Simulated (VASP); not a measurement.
# LiNbO3 (R3c) in VASP: a series of runs

Runs on LiNbO3. Level: PBE. Tasks: single point.

Everything below comes from runs of VASP 6.6.1. Logs are shortened: lines on timing, memory, paths and dates and some standing lists are left out, and cuts for length are marked.

## (1) The cell of the first run

It takes space group R3c (No. 161, trigonal). Conventional cell: a = 5.134 Å, b = 5.134 Å, c = 13.892 Å, α = 90.00°, β = 90.00°, γ = 120.00°. Li (site symmetry 3) has 6 O at 2.04 to 2.24 Å within 2.7 Å. Within 2.5 Å of Nb (site symmetry 3) lie 6 O at 1.88 to 2.14 Å. Within 2.5 Å of O (site symmetry 1) lie 2 Nb at 1.88 to 2.14 Å and 2 Li at 2.04 to 2.24 Å.

## (2) Single point, PBE (10.57 Å³/atom)

The input, INCAR:

```
SYSTEM = LiNbO3
PREC     = Accurate       ! precision mode
ENCUT    = 520            ! plane-wave cutoff, eV
EDIFF    = 1E-7           ! SCF threshold, eV
ISMEAR   = 0              ! smearing method
SIGMA    = 0.02           ! smearing width, eV
LREAL    = .FALSE.        ! projectors in reciprocal space
LASPH    = .TRUE.         ! aspherical terms in the spheres
NELM     = 60             ! most SCF steps
ALGO     = Normal         ! electronic algorithm
ISIF     = 2              ! what is computed and relaxed
LWAVE    = .FALSE.        ! write WAVECAR
LCHARG   = .TRUE.         ! write CHGCAR
GGA      = PE             ! functional
LELF     = .TRUE.         ! ELF
LVHAR    = .TRUE.       
NBANDS   = 45             ! bands
```

The input, KPOINTS:

```
Automatic mesh
0
G
  6 6 6
  0 0 0
```

The input, POSCAR:

```
LiNbO3
1.0
    2.5667712370      1.4819260647      4.6306727824
   -2.5667712370      1.4819260647      4.6306727824
    0.0000000000     -2.9638521293      4.6306727824
Li Nb O
2 2 6
Direct
    0.2819144595      0.2819144595      0.2819144595
    0.7819144595      0.7819144595      0.7819144595
    0.0000724513      0.0000724513      0.0000724513
    0.5000724513      0.5000724513      0.5000724513
    0.1059578052      0.3644044444      0.7194658396
    0.7194658396      0.1059578052      0.3644044444
    0.3644044444      0.7194658396      0.1059578052
    0.2194658396      0.8644044444      0.6059578052
    0.8644044444      0.6059578052      0.2194658396
    0.6059578052      0.2194658396      0.8644044444
```

Potentials or basis: VASP PAW PBE potentials, release 64 (Li_sv, Nb_sv, O).

On the command line:

```bash
$ cat potpaw_PBE.64/Li_sv/POTCAR potpaw_PBE.64/Nb_sv/POTCAR potpaw_PBE.64/O/POTCAR > POTCAR
$ mpirun -np 1 vasp_std > vasp.out
```

OUTCAR:

```text
SYSTEM = LiNbO3
   PREC = Accurate
   ENCUT = 520
   EDIFF = 1E-7
   ISMEAR = 0
   LREAL = .FALSE.
   LASPH = .TRUE.
   NELM = 60
   ISIF = 2
   GGA = PE

 ion  position               nearest neighbor table
   1  0.282  0.282  0.282-   9 2.04  10 2.04   8 2.04   6 2.24   5 2.24   7 2.24
   2  0.782  0.782  0.782-   5 2.04   6 2.04   7 2.04  10 2.24   9 2.24   8 2.24
   3  0.000  0.000  0.000-   7 1.88   6 1.88   5 1.88  10 2.14   8 2.14   9 2.14
   4  0.500  0.500  0.500-   8 1.88  10 1.88   9 1.88   6 2.14   7 2.14   5 2.14
   5  0.106  0.364  0.719-   3 1.88   2 2.04   4 2.14   1 2.24
   6  0.719  0.106  0.364-   3 1.88   2 2.04   4 2.14   1 2.24
   7  0.364  0.719  0.106-   3 1.88   2 2.04   4 2.14   1 2.24
   8  0.219  0.864  0.606-   4 1.88   1 2.04   3 2.14   2 2.24
   9  0.864  0.606  0.219-   4 1.88   1 2.04   3 2.14   2 2.24
  10  0.606  0.219  0.864-   4 1.88   1 2.04   3 2.14   2 2.24

  LATTYP: Found a trigonal (rhomboedric) cell.
 ALAT       =     5.4979586996
 COS(alpha) =     0.5640854377

  Lattice vectors:

 A1 = (   2.5667712370,   1.4819260647,   4.6306727824)
 A2 = (  -2.5667712370,   1.4819260647,   4.6306727824)
 A3 = (   0.0000000000,  -2.9638521293,   4.6306727824)

Analysis of symmetry for initial positions (statically):
=====================================================================
 Subroutine PRICEL returns:
 Original cell was already a primitive cell.

 Routine SETGRP: Setting up the symmetry group for a
 trigonal (rhombohedral) supercell.

 Subroutine GETGRP returns: Found  6 space group operations
 (whereof  3 operations were pure point group operations)
 out of a pool of 12 trial point group operations.

The static configuration has the point symmetry C_3 .
 The point group associated with its full space group is C_3v.

Analysis of symmetry for dynamics (positions and initial velocities):
=====================================================================
 Subroutine PRICEL returns:
 Original cell was already a primitive cell.

 Routine SETGRP: Setting up the symmetry group for a
 trigonal (rhombohedral) supercell.

 Subroutine GETGRP returns: Found  6 space group operations
 (whereof  3 operations were pure point group operations)
 out of a pool of 12 trial point group operations.

The dynamic configuration has the point symmetry C_3 .
 The point group associated with its full space group is C_3v.

 Subroutine INISYM returns: Found  6 space group operations
 (whereof  3 operations are pure point group operations),
 and found     1 'primitive' translations

----------------------------------------------------------------------------------------

                                     Primitive cell

  volume of cell :     105.6840

  direct lattice vectors                    reciprocal lattice vectors
     2.566771237  1.481926065  4.630672782     0.194797258  0.112466250  0.071983781
    -2.566771237  1.481926065  4.630672782    -0.194797258  0.112466250  0.071983781
     0.000000000 -2.963852129  4.630672782     0.000000000 -0.224932499  0.071983781

  length of vectors
     5.497958700  5.497958700  5.497958700     0.236170053  0.236170053  0.236170053

  position of ions in fractional coordinates (direct lattice)
     0.281914460  0.281914460  0.281914460
     0.781914460  0.781914460  0.781914460
     0.000072451  0.000072451  0.000072451
     0.500072451  0.500072451  0.500072451
     0.105957805  0.364404444  0.719465840
     0.719465840  0.105957805  0.364404444
     0.364404444  0.719465840  0.105957805
     0.219465840  0.864404444  0.605957805
     0.864404444  0.605957805  0.219465840
     0.605957805  0.219465840  0.864404444

  ion indices of the primitive-cell ions
   primitive index   ion index
                 1           1
                 2           2
                 3           3
                 4           4
                 5           5
                 6           6
                 7           7
                 8           8
                 9           9
                10          10

----------------------------------------------------------------------------------------

 KPOINTS: Automatic mesh

Automatic generation of k-mesh.
 Grid dimensions read from file:
 generate k-points for:    6    6    6

 Generating k-lattice:

  Cartesian coordinates                     Fractional coordinates (reciprocal lattice)
     0.032466210  0.018744375  0.011997297     0.166666667  0.000000000  0.000000000
    -0.032466210  0.018744375  0.011997297     0.000000000  0.166666667  0.000000000
     0.000000000 -0.037488750  0.011997297     0.000000000  0.000000000  0.166666667

  Length of vectors
     0.039361675  0.039361675  0.039361675

  Shift w.r.t. Gamma in fractional coordinates (k-lattice)
     0.000000000  0.000000000  0.000000000

 Subroutine IBZKPT returns following result:
 ===========================================

 Found     32 irreducible k-points:

 Following reciprocal coordinates:
            Coordinates               Weight
  0.000000  0.000000  0.000000      1.000000
  0.166667 -0.000000 -0.000000      6.000000
  0.333333  0.000000 -0.000000      6.000000
  0.500000 -0.000000  0.000000      3.000000
  0.166667  0.166667 -0.000000      6.000000
  0.333333  0.166667 -0.000000     12.000000
[... 16 lines left out ...]
  0.500000  0.500000  0.166667      6.000000
 -0.333333  0.500000  0.166667     12.000000
 [... further k-points ...]
   k-points           NKPTS =     32   k-points in BZ     NKDIM =     32   number of bands    NBANDS=     45
   number of dos      NEDOS =    301   number of ions     NIONS =     10
   total plane-waves  NPLWV =  74088
   dimension x,y,z NGX =    42 NGY =   42 NGZ =   42
   dimension x,y,z NGXF=    84 NGYF=   84 NGZF=   84
   ions per type =               2   2   6
   NGX,Y,Z   is equivalent  to a cutoff of  12.70, 12.70, 12.70 a.u.
   NGXF,Y,Z  is equivalent  to a cutoff of  25.40, 25.40, 25.40 a.u.
 SYSTEM =  LiNbO3
   PREC   = accura    normal or accurate (medium, high low for compatibility)
   ISTART =      0    job   : 0-new  1-cont  2-samecut
   ICHARG =      2    charge: 1-file 2-atom 10-const
   ISPIN  =      1    spin polarized calculation?
   LNONCOLLINEAR =      F non collinear calculations
   LSORBIT =      F    spin-orbit coupling
   LASPH  =      T    aspherical Exc in radial PAW
   ENCUT  =  520.0 eV  38.22 Ry    6.18 a.u.  10.22 10.22 10.22*2*pi/ulx,y,z
   NELM   =     60;   NELMIN=  2; NELMDL= -5     # of ELM steps
   EDIFF  = 0.1E-06   stopping-criterion for ELM
   LREAL  =      F    real-space projection
   EDIFFG = 0.1E-05   stopping-criterion for IOM
   NSW    =      0    number of steps for IOM
   IBRION =     -1    ionic relax: 0-MD 1-quasi-New 2-CG
   NFREE  =      0    steps in history (QN), initial steepest desc. (CG)
   ISIF   =      2    stress and relaxation
   ISYM   =      2    0-nonsym 1-usesym 2-fastsym
   POTIM  = 0.5000    time-step for ionic-motion
   TEBEG  =    0.0;   TEEND  =   0.0 temperature during run
   PSTRESS=    0.0 pullay stress
   NELECT =      68.0000    total number of electrons
   NUPDOWN=      -1.0000    fix difference up-down
   EMIN   =  10.00;   EMAX   =-10.00  energy-range for DOS
   EFERMI =   0.00;   METHOD = LEGACY
   ISMEAR =     0;   SIGMA  =   0.02  broadening in eV -4-tet -1-fermi 0-gaus
   EFERMI_NEDOS =   21; number of points for ismear=-14 and -15
   IALGO  =     38    algorithm
   IMIX   =      4    mixing-type and parameters
     AMIX     =   0.40;   BMIX     =  1.00
     AMIX_MAG =   1.60;   BMIX_MAG =  1.00
  volume/ion in A,a.u.               =      10.57        71.32
  Fermi-wavevector in a.u.,A,eV,Ry     =   1.413323  2.670793 27.177395  1.997482
  Thomas-Fermi vector in A             =   2.534980
   LORBIT       =      0    0 simple, 1 ext, 2 COOP (PROOUT), +10 PAW based schemes
   GGA     = PE    functional components
   LHFCALC =     F    Hartree Fock is set to
   AEXX    =    0.0000 exact exchange contribution
   IVDW    =     0    specifies the selected vdW correction
   LEPSILON=     F    determine dielectric tensor
   LRPA    =     F    only Hartree local field effects (RPA)
 non-spin polarized calculation
 Gauss-broadening in eV      SIGMA  =   0.02
  energy-cutoff  :      520.00
  volume of cell :      105.68
 maximum number of plane-waves:      2880
 NGX is ok and might be reduce to    42

 number of electron      67.9999997 magnetization

 Free energy of the ion-electron system (eV)
  ---------------------------------------------------
  ext. energy  EPLUGINS =         0.00000000
  ---------------------------------------------------
  free energy    TOTEN  =       -80.00778057 eV

  energy without entropy =      -80.00778057  energy(sigma->0) =      -80.00778057

 E-fermi :   3.8701     XC(G=0): -10.8383

 val. band max:        3.5890951215   @ k =   0.1667   0.1667   0.1667
 cond. band min:       7.1648132120   @ k =   0.5000   0.3333   0.0000
 fundamental gap:      3.5757180905
 Fermi energy:         3.8701264466

 k-point     1 :       0.0000    0.0000    0.0000
  band No.  band energies     occupation
      1     -50.6085      2.00000
      2     -50.5931      2.00000
      3     -38.8992      2.00000
      4     -38.8965      2.00000
      5     -26.9007      2.00000
      6     -26.9007      2.00000
[... 37 lines left out ...]
     44      13.4429      0.00000
     45      13.4778      0.00000

 k-point     2 :       0.1667   -0.0000   -0.0000
  band No.  band energies     occupation
      1     -50.6075      2.00000
      2     -50.5941      2.00000
      3     -38.8990      2.00000
      4     -38.8967      2.00000
      5     -26.8922      2.00000
      6     -26.8908      2.00000
[... 1048 lines left out ...]
 k-point    24 :      -0.3333    0.5000    0.1667
  band No.  band energies     occupation
      1     -50.6020      2.00000
      2     -50.5995      2.00000
      3     -38.8982      2.00000
      4     -38.8977      2.00000
      5     -26.9038      2.00000
      6     -26.9020      2.00000
[... 37 lines left out ...]
     44      13.0940      0.00000
     45      14.1346      0.00000

 [... further k-points ...]

------------------------ aborting loop because EDIFF is reached ----------------------------------------

  FORCE on cell =-STRESS in cart. coord.  units (eV):
  Direction    XX          YY          ZZ          XY          YZ          ZX
  --------------------------------------------------------------------------------------
  -------------------------------------------------------------------------------------
  Total        2.0455415      2.0455415      2.0586230      0.0000000      0.0000000      0.0000000
  in kB       31.0105766     31.0105766     31.2088932      0.0000000      0.0000000      0.0000000
  external PRESSURE =      31.0766821 kB  Pullay stress =       0.0000000 kB

 VOLUME and BASIS-vectors are now :
 -----------------------------------------------------------------------------
  energy-cutoff  :      520.00
  volume of cell :      105.68
      direct lattice vectors                 reciprocal lattice vectors
     2.566771237  1.481926065  4.630672782     0.194797258  0.112466250  0.071983781
    -2.566771237  1.481926065  4.630672782    -0.194797258  0.112466250  0.071983781
     0.000000000 -2.963852129  4.630672782     0.000000000 -0.224932499  0.071983781

 POSITION                                       TOTAL-FORCE (eV/Angst)
 -----------------------------------------------------------------------------------
      0.00000      0.00000      3.91636         0.000000      0.000000      0.002492
      0.00000      0.00000     10.86237         0.000000      0.000000      0.002492
      0.00000      0.00000      0.00101         0.000000     -0.000000     -0.022602
      0.00000      0.00000      6.94702         0.000000     -0.000000     -0.022602
     -0.66337     -1.43535      5.50970         0.011016      0.000578      0.006703
      1.57473      0.14318      5.50970        -0.006009      0.009251      0.006703
     -0.91136      1.29217      5.50970        -0.005007     -0.009829      0.006703
     -1.65541     -0.18975      7.82504         0.005007     -0.009829      0.006703
      0.66337      1.52850      7.82504        -0.011016      0.000578      0.006703
      0.99204     -1.33875      7.82504         0.006009      0.009251      0.006703
 -----------------------------------------------------------------------------------
    total drift:                               -0.000000     -0.000001      0.000245

  FREE ENERGIE OF THE ION-ELECTRON SYSTEM (eV)
  ---------------------------------------------------
  free  energy   TOTEN  =       -80.0077805677 eV

  energy  without entropy=      -80.0077805677  energy(sigma->0) =      -80.00778057
```

It took 3.5 min on 1 thread of Intel Xeon Platinum 8375C at 2.90GHz (Ice Lake), shared host; peak memory 0.31 GiB.

Results:

| Quantity | Value |
| --- | --- |
| Free energy | -80.0078 eV |
| Largest force | 0.023 eV/Å |
| Band gap on the k mesh | 3.58 eV (least direct gap 3.62 eV) |

Forces in eV/Å, atoms in the order of the input:
```
Li   0.000  0.000  0.002
Li   0.000  0.000  0.002
Nb   0.000  0.000 -0.023
Nb   0.000  0.000 -0.023
O    0.011  0.001  0.007
O   -0.006  0.009  0.007
O   -0.005 -0.010  0.007
O    0.005 -0.010  0.007
O   -0.011  0.001  0.007
O    0.006  0.009  0.007
```

Levels at points of the mesh, in eV from the valence-band top:
```csv
k point,band 30,band 31,band 32,band 33,band 34,band 35,band 36,band 37,band 38,band 39
"(0.00, 0.00, 0.00)",-0.68,-0.63,-0.54,-0.01,-0.01,3.61,3.61,4.05,5.09,5.09
"(0.50, 0.00, 0.00)",-0.44,-0.29,-0.29,-0.19,-0.19,3.85,3.85,4.69,4.69,4.91
"(0.50, 0.50, 0.00)",-0.97,-0.67,-0.65,-0.47,-0.22,3.68,4.08,4.57,4.58,5.21
"(0.50, 0.50, 0.50)",-0.65,-0.30,-0.30,-0.30,-0.30,4.61,4.61,4.82,4.82,4.82
```

Caveat: the cutoff is under 1.25 times the usual one of these potentials, so pressure, stress and relaxed cells hold a basis-set (Pulay) error.

## (3) Single point, PBE

This run uses another cell than the first one, of 10.90 Å³/atom.

The input, INCAR:

```
SYSTEM = LiNbO3
PREC = Accurate
ENCUT = 520
EDIFF = 1E-6
ISMEAR = 0
SIGMA = 0.02
LREAL = .FALSE.
LASPH = .TRUE.
NELM = 60
ALGO = Normal
ISIF = 2
LWAVE = .FALSE.
LCHARG = .FALSE.
GGA = PE
NBANDS = 45
```

The input, KPOINTS:

```
regular mesh
0
G
  6 6 6
  0 0 0
```

The input, POSCAR:

```
LiNbO3
1.0
    2.5947506763      1.4980800015      4.6714899573
   -2.5947506763      1.4980800015      4.6714899573
    0.0000000000     -2.9961600029      4.6714899573
Li Nb O
2 2 6
Direct
    0.2816011486      0.2816011486      0.2816011486
    0.7816011486      0.7816011486      0.7816011486
    0.0004547331      0.0004547331      0.0004547331
    0.5004547331      0.5004547331      0.5004547331
    0.1104440530      0.3581696854      0.7211453799
    0.7211453799      0.1104440530      0.3581696854
    0.3581696854      0.7211453799      0.1104440530
    0.2211453799      0.8581696854      0.6104440530
    0.8581696854      0.6104440530      0.2211453799
    0.6104440530      0.2211453799      0.8581696854
```

Potentials or basis: VASP PAW PBE potentials, release 64 (Li_sv, Nb_sv, O).

On the command line:

```bash
$ cat potpaw_PBE.64/Li_sv/POTCAR potpaw_PBE.64/Nb_sv/POTCAR potpaw_PBE.64/O/POTCAR > POTCAR
$ mpirun -np 1 vasp_std > vasp.out
```

It took 3.3 min on 1 thread of Intel Xeon Platinum 8375C at 2.90GHz (Ice Lake), shared host; peak memory 0.32 GiB.

Results (log left out):

```yaml
Free_energy: -80.0421 eV
Largest_force: 0.024 eV/Å
Band_gap_on_the_k_mesh: 3.56 eV (least direct gap 3.57 eV)
```

Forces in eV/Å, atoms in the order of the input:
```
Li   0.000  0.000  0.004
Li   0.000  0.000  0.004
Nb   0.000  0.000 -0.024
Nb   0.000  0.000 -0.024
O    0.011  0.001  0.007
O   -0.006  0.009  0.007
O   -0.005 -0.010  0.007
O    0.005 -0.010  0.007
O   -0.011  0.001  0.007
O    0.006  0.009  0.007
```

Levels at points of the mesh, in eV from the valence-band top:
| k point | band 32 | band 33 | band 34 | band 35 | band 36 | band 37 |
| --- | --- | --- | --- | --- | --- | --- |
| (0.00, 0.00, 0.00) | -0.50 | 0.00 | 0.00 | 3.57 | 3.57 | 4.03 |
| (0.50, 0.00, 0.00) | -0.30 | -0.22 | -0.22 | 3.83 | 3.83 | 4.63 |
| (0.50, 0.50, 0.00) | -0.67 | -0.50 | -0.19 | 3.65 | 4.09 | 4.53 |
| (0.50, 0.50, 0.50) | -0.31 | -0.31 | -0.31 | 4.55 | 4.55 | 4.75 |

Caveat: the cutoff is under 1.25 times the usual one of these potentials, so pressure, stress and relaxed cells hold a basis-set (Pulay) error. A k mesh can miss the band edges.
